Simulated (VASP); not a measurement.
RuRh, 2 atoms in the cell. It takes space group P-6m2 (No. 187, hexagonal). Conventional cell: a = 2.709 Å, b = 2.709 Å, c = 4.298 Å, α = 90.00°, β = 90.00°, γ = 120.00°. Within 3.5 Å of Ru (site symmetry -6m2) lie 6 Rh at 2.66 Å and 6 Ru at 2.71 Å. Within 3.5 Å of Rh (site symmetry -6m2) lie 6 Ru at 2.66 Å and 6 Rh at 2.71 Å. 

```yaml
Program: VASP 6.6.1
Task: single point
Functional: PBEsol
Potentials_or_basis: VASP PAW PBE potentials, release 64 (Ru_pv, Rh_pv)
Cutoff: 500 eV
k_mesh: 9 × 9 × 5
Occupations: fermi-dirac, width 0.1 eV
Spin: collinear spin, zero start
Starting_moments: "[0.0, 0.0] μB"
Dipole_correction: no
Further_INCAR_settings: ALGO = Normal; EDIFF = 1e-06; NBANDS = 26
```

Potentials or basis: VASP PAW PBE potentials, release 64 (Ru_pv, Rh_pv).

Launch:

```bash
$ cat potpaw_PBE.64/Ru_pv/POTCAR potpaw_PBE.64/Rh_pv/POTCAR > POTCAR
$ mpirun -np 1 vasp_std > vasp.out
```

Hardware: 1 thread of Intel Xeon 8481C, on a shared host.

Task: How long does it take, and how much memory?

Result: Run time: 30 s on 1 thread of Intel Xeon 8481C, with other jobs on the host, peak memory 0.17 GiB. Counts: scf iterations 13, k points 36.
